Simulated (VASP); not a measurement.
# PmP (Fm-3m) in VASP: single point with PBE+U

Aim: the single point of PmP with PBE+U.

All numbers are computed with VASP 6.6.1; they aren't measurements. Logs are shortened: lines on timing, memory, paths and dates and some standing lists are left out, and cuts for length are marked.

### 1 The cell of the first run

The structure is cubic, space group Fm-3m (No. 225). Conventional cell: a = 5.840 Å, b = 5.840 Å, c = 5.840 Å, α = 90.00°, β = 90.00°, γ = 90.00°. Within 3.8 Å of Pm (site symmetry m-3m) lie 6 P at 2.92 Å. Within 3.8 Å of P (site symmetry m-3m) lie 6 Pm at 2.92 Å.

### 2 Single point, PBE+U, collinear spin, ferromagnetic start

Input file INCAR:

```
SYSTEM = PmP
PREC = Accurate
ENCUT = 600
EDIFF = 1E-6
ISMEAR = 1
SIGMA = 0.1
LREAL = .False.
LASPH = .True.
NELM = 200
ALGO = Normal
ISIF = 2
LWAVE = .False.
LCHARG = .True.
ISPIN = 2
MAGMOM = 4 0
LORBIT = 11
LMAXMIX = 6
LDAU = .True.
LDAUTYPE = 2
LDAUL = 3 -1
LDAUU = 4 0
LDAUJ = 0 0
LDAUPRINT = 1
GGA = PE
LELF = .True.
LVHAR = .True.
NBANDS = 21
GGA_COMPAT = .False.
```

Input file KPOINTS:

```
Automatic mesh
0
Gamma
  6 6 6
  0 0 0
```

Input file POSCAR:

```
PmP
1.0
    0.0000000000      2.9200000000      2.9200000000
    2.9200000000      0.0000000000      2.9200000000
    2.9200000000      2.9200000000      0.0000000000
Pm P
1 1
Direct
    0.0000000000      0.0000000000      0.0000000000
    0.5000000000      0.5000000000      0.5000000000
```

Potentials or basis: VASP PAW PBE potentials, release 64 (Pm, P).

On the command line:

```bash
$ cat potpaw_PBE.64/Pm/POTCAR potpaw_PBE.64/P/POTCAR > POTCAR
$ mpirun -np 1 vasp_std > vasp.out
```

OUTCAR:

```text
SYSTEM = PmP
   PREC = Accurate
   ENCUT = 600
   EDIFF = 1E-6
   ISMEAR = 1
   LREAL = .False.
   LASPH = .True.
   NELM = 200
   ISIF = 2
   ISPIN = 2
   LORBIT = 11
   GGA = PE

 ion  position               nearest neighbor table
   1  0.000  0.000  0.000-   2 2.92   2 2.92   2 2.92   2 2.92   2 2.92   2 2.92
   2  0.500  0.500  0.500-   1 2.92   1 2.92   1 2.92   1 2.92   1 2.92   1 2.92

  LATTYP: Found a face centered cubic cell.
 ALAT       =     5.8400000000

  Lattice vectors:

 A1 = (   0.0000000000,   2.9200000000,   2.9200000000)
 A2 = (   2.9200000000,   0.0000000000,   2.9200000000)
 A3 = (   2.9200000000,   2.9200000000,   0.0000000000)

Analysis of symmetry for initial positions (statically):
=====================================================================
 Subroutine PRICEL returns:
 Original cell was already a primitive cell.

 Routine SETGRP: Setting up the symmetry group for a
 face centered cubic supercell.

 Subroutine GETGRP returns: Found 48 space group operations
 (whereof 48 operations were pure point group operations)
 out of a pool of 48 trial point group operations.

The static configuration has the point symmetry O_h .

Analysis of symmetry for dynamics (positions and initial velocities):
=====================================================================
 Subroutine PRICEL returns:
 Original cell was already a primitive cell.

 Routine SETGRP: Setting up the symmetry group for a
 face centered cubic supercell.

 Subroutine GETGRP returns: Found 48 space group operations
 (whereof 48 operations were pure point group operations)
 out of a pool of 48 trial point group operations.

The dynamic configuration has the point symmetry O_h .

Analysis of structural, dynamic, and magnetic symmetry:
=====================================================================
 Subroutine PRICEL returns:
 Original cell was already a primitive cell.

 Routine SETGRP: Setting up the symmetry group for a
 face centered cubic supercell.

 Subroutine GETGRP returns: Found 48 space group operations
 (whereof 48 operations were pure point group operations)
 out of a pool of 48 trial point group operations.

The overall configuration has the point symmetry O_h .

 Subroutine INISYM returns: Found 48 space group operations
 (whereof 48 operations are pure point group operations),
 and found     1 'primitive' translations

----------------------------------------------------------------------------------------

                                     Primitive cell

  volume of cell :      49.7942

  direct lattice vectors                    reciprocal lattice vectors
     0.000000000  2.920000000  2.920000000    -0.171232877  0.171232877  0.171232877
     2.920000000  0.000000000  2.920000000     0.171232877 -0.171232877  0.171232877
     2.920000000  2.920000000  0.000000000     0.171232877  0.171232877 -0.171232877
[... 115 lines left out ...]
 NGX is ok and might be reduce to    36

atom =   1  type =  1  l = 3

 onsite density matrix

spin component  1

  0.6172 -0.0000 -0.2792  0.0000 -0.0000  0.0000 -0.0000
 -0.0000  0.0011  0.0000  0.0000 -0.0000  0.0000  0.0000
 -0.2792  0.0000  0.7614 -0.0000  0.0000 -0.0000  0.0000
  0.0000  0.0000 -0.0000  0.4010 -0.0000  0.0000  0.0000
 -0.0000 -0.0000  0.0000 -0.0000  0.7614  0.0000  0.2792
  0.0000  0.0000 -0.0000  0.0000  0.0000  0.9776  0.0000
 -0.0000  0.0000  0.0000  0.0000  0.2792  0.0000  0.6172

spin component  2

  0.0056  0.0000  0.0025 -0.0000 -0.0000 -0.0000  0.0000
  0.0000  0.0003 -0.0000  0.0000  0.0000 -0.0000 -0.0000
  0.0025 -0.0000  0.0043  0.0000 -0.0000  0.0000 -0.0000
 -0.0000  0.0000  0.0000  0.0075  0.0000 -0.0000  0.0000
 -0.0000  0.0000 -0.0000  0.0000  0.0043 -0.0000 -0.0025
 -0.0000 -0.0000  0.0000 -0.0000 -0.0000  0.0024 -0.0000
  0.0000 -0.0000 -0.0000  0.0000 -0.0025 -0.0000  0.0056

 occupancies and eigenvectors

  o =  0.0003  v =  0.0000  0.0000  0.0000  0.0000  0.0000  0.0000  0.0000  0.0000 -1.0000 -0.0000  0.0000  0.0000 -0.0000  0.0000      0.0000  0.0000  0.0000  0.0000  0.0000  0.0000  0.0000  0.0000  0.0000  0.0000  0.0000  0.0000  0.0000  0.0000
  o =  0.0011  v =  0.0000 -1.0000  0.0000 -0.0000  0.0000 -0.0000  0.0000  0.0000  0.0000  0.0000  0.0000  0.0000  0.0000  0.0000      0.0000  0.0000  0.0000  0.0000  0.0000  0.0000  0.0000  0.0000  0.0000  0.0000  0.0000  0.0000  0.0000  0.0000
  o =  0.0024  v =  0.0000  0.0000  0.0000  0.0000  0.0000  0.0000  0.0000  0.6124  0.0000 -0.7906  0.0000 -0.0011  0.0009 -0.0009      0.0000  0.0000  0.0000  0.0000  0.0000  0.0000  0.0000  0.0000  0.0000  0.0000  0.0000  0.0000  0.0000  0.0000
  o =  0.0024  v =  0.0000  0.0000  0.0000  0.0000  0.0000  0.0000  0.0000  0.0009  0.0000 -0.0011 -0.0000  0.7906  0.0004  0.6124      0.0000  0.0000  0.0000  0.0000  0.0000  0.0000  0.0000  0.0000  0.0000  0.0000  0.0000  0.0000  0.0000  0.0000
  o =  0.0024  v =  0.0000  0.0000  0.0000  0.0000  0.0000  0.0000  0.0000 -0.0005 -0.0000  0.0007  0.0000 -0.0003  1.0000 -0.0002      0.0000  0.0000  0.0000  0.0000  0.0000  0.0000  0.0000  0.0000  0.0000  0.0000  0.0000  0.0000  0.0000  0.0000
  o =  0.0075  v =  0.0000  0.0000  0.0000  0.0000  0.0000  0.0000  0.0000  0.0002 -0.0000  0.0001 -0.0001 -0.6124  0.0000  0.7906      0.0000  0.0000  0.0000  0.0000  0.0000  0.0000  0.0000  0.0000  0.0000  0.0000  0.0000  0.0000  0.0000  0.0000
  o =  0.0075  v =  0.0000  0.0000  0.0000  0.0000  0.0000  0.0000  0.0000  0.7906  0.0000  0.6124 -0.0000  0.0001  0.0000 -0.0002      0.0000  0.0000  0.0000  0.0000  0.0000  0.0000  0.0000  0.0000  0.0000  0.0000  0.0000  0.0000  0.0000  0.0000
  o =  0.0075  v =  0.0000  0.0000  0.0000  0.0000  0.0000  0.0000  0.0000 -0.0000 -0.0000 -0.0000 -1.0000  0.0000  0.0000 -0.0000      0.0000  0.0000  0.0000  0.0000  0.0000  0.0000  0.0000  0.0000  0.0000  0.0000  0.0000  0.0000  0.0000  0.0000
  o =  0.4010  v =  0.0000  0.0000 -0.0000 -0.9921  0.0769  0.0000 -0.0993  0.0000  0.0000  0.0000  0.0000  0.0000  0.0000  0.0000      0.0000  0.0000  0.0000  0.0000  0.0000  0.0000  0.0000  0.0000  0.0000  0.0000  0.0000  0.0000  0.0000  0.0000
  o =  0.4010  v = -0.7906  0.0000 -0.6124  0.0000 -0.0000  0.0000 -0.0000  0.0000  0.0000  0.0000  0.0000  0.0000  0.0000  0.0000      0.0000  0.0000  0.0000  0.0000  0.0000  0.0000  0.0000  0.0000  0.0000  0.0000  0.0000  0.0000  0.0000  0.0000
  o =  0.4010  v =  0.0000 -0.0000  0.0000  0.1256  0.6075 -0.0000 -0.7843  0.0000  0.0000  0.0000  0.0000  0.0000  0.0000  0.0000      0.0000  0.0000  0.0000  0.0000  0.0000  0.0000  0.0000  0.0000  0.0000  0.0000  0.0000  0.0000  0.0000  0.0000
  o =  0.9776  v =  0.0000 -0.0000  0.0000  0.0000  0.0854  0.9941  0.0662  0.0000  0.0000  0.0000  0.0000  0.0000  0.0000  0.0000      0.0000  0.0000  0.0000  0.0000  0.0000  0.0000  0.0000  0.0000  0.0000  0.0000  0.0000  0.0000  0.0000  0.0000
  o =  0.9776  v =  0.0000  0.0000 -0.0000 -0.0000  0.7859 -0.1080  0.6088  0.0000  0.0000  0.0000  0.0000  0.0000  0.0000  0.0000      0.0000  0.0000  0.0000  0.0000  0.0000  0.0000  0.0000  0.0000  0.0000  0.0000  0.0000  0.0000  0.0000  0.0000
  o =  0.9776  v =  0.6124  0.0000 -0.7906  0.0000 -0.0000  0.0000 -0.0000  0.0000  0.0000  0.0000  0.0000  0.0000  0.0000  0.0000      0.0000  0.0000  0.0000  0.0000  0.0000  0.0000  0.0000  0.0000  0.0000  0.0000  0.0000  0.0000  0.0000  0.0000

 number of electron      20.0000000 magnetization       4.0317234

 Free energy of the ion-electron system (eV)
  ---------------------------------------------------
  ext. energy  EPLUGINS =         0.00000000
  ---------------------------------------------------
  free energy    TOTEN  =       -14.11502157 eV

  energy without entropy =      -14.09536881  energy(sigma->0) =      -14.10847065

 E-fermi :   5.5882     XC(G=0): -10.1299

 val. band max:        5.5825975184   @ k =   0.5000   0.3333   0.1667
 cond. band min:       5.5896128613   @ k =   0.5000   0.3333   0.1667
 fundamental gap:      0.0070153429
 Fermi energy:         5.5882390774

 spin component 1

 k-point     1 :       0.0000    0.0000    0.0000
  band No.  band energies     occupation
      1     -32.8201      1.00000
      2     -12.9368      1.00000
      3     -12.9368      1.00000
      4     -12.9368      1.00000
      5      -3.9753      1.00000
      6       2.7389      1.00000
[... 373 lines left out ...]
     20      11.4045      0.00000
     21      13.7286      0.00000
 Fermi energy:         5.5882390774

 spin component 2

 k-point     1 :       0.0000    0.0000    0.0000
  band No.  band energies     occupation
      1     -30.8979      1.00000
      2     -11.5758      1.00000
      3     -11.5758      1.00000
      4     -11.5758      1.00000
      5      -4.0767      1.00000
      6       5.9086     -0.00003
[... 373 lines left out ...]
     20      12.0184      0.00000
     21      14.1150      0.00000

------------------------ aborting loop because EDIFF is reached ----------------------------------------

  FORCE on cell =-STRESS in cart. coord.  units (eV):
  Direction    XX          YY          ZZ          XY          YZ          ZX
  --------------------------------------------------------------------------------------
  -------------------------------------------------------------------------------------
  Total        0.3942975      0.3942975      0.3942975      0.0000000      0.0000000      0.0000000
  in kB       12.6869142     12.6869142     12.6869142      0.0000000      0.0000000      0.0000000
  external PRESSURE =      12.6869142 kB  Pullay stress =       0.0000000 kB

 VOLUME and BASIS-vectors are now :
 -----------------------------------------------------------------------------
  energy-cutoff  :      600.00
  volume of cell :       49.79
      direct lattice vectors                 reciprocal lattice vectors
     0.000000000  2.920000000  2.920000000    -0.171232877  0.171232877  0.171232877
     2.920000000  0.000000000  2.920000000     0.171232877 -0.171232877  0.171232877
     2.920000000  2.920000000  0.000000000     0.171232877  0.171232877 -0.171232877

 POSITION                                       TOTAL-FORCE (eV/Angst)
 -----------------------------------------------------------------------------------
      0.00000      0.00000      0.00000        -0.000000      0.000000      0.000000
      2.92000      2.92000      2.92000         0.000000      0.000000     -0.000000
 -----------------------------------------------------------------------------------
    total drift:                               -0.000000      0.000000      0.000000

  FREE ENERGIE OF THE ION-ELECTRON SYSTEM (eV)
  ---------------------------------------------------
  free  energy   TOTEN  =       -14.1150215657 eV

  energy  without entropy=      -14.0953688112  energy(sigma->0) =      -14.10847065

 total charge

# of ion       s       p       d       f       tot
--------------------------------------------------
    1        2.006   5.585   0.506   4.162  12.260
    2        1.037   1.520   0.000   0.000   2.557
--------------------------------------------------
tot          3.044   7.104   0.506   4.162  14.817

 magnetization (x)

# of ion       s       p       d       f       tot
--------------------------------------------------
    1       -0.015   0.001   0.031   4.104   4.119
    2       -0.010  -0.113   0.000   0.000  -0.123
--------------------------------------------------
tot         -0.026  -0.112   0.031   4.104   3.996
```

Wall time 82 s (1 thread of Intel Xeon (Emerald Rapids), shared host); peak memory 0.26 GiB.

What came out:

| Quantity | Value |
| --- | --- |
| Free energy | -14.1150 eV |
| Pressure | 1.3 GPa |
| Band gap on the k mesh | zero (filled and empty bands overlap) |
| Net moment | 4.03 μB per cell |
| Site moments | Pm +4.12; P -0.12 μB |
| Valence electrons inside the program's atomic spheres | Pm 12.26; P 2.56 |

Eigenvalues of the final occupation matrices:
```tsv
site	spin	trace	eigenvalues
site 1 f	1	4.14	0.00 0.40 0.40 0.40 0.98 0.98 0.98
site 1 f	2	0.03	0.00 0.00 0.00 0.00 0.01 0.01 0.01
```

Caveat: the magnetic or orbital state may not be the lowest; spin-orbit coupling is left out, which moves the levels of the heavy elements; the U is typed as a test and isn't derived for this compound.
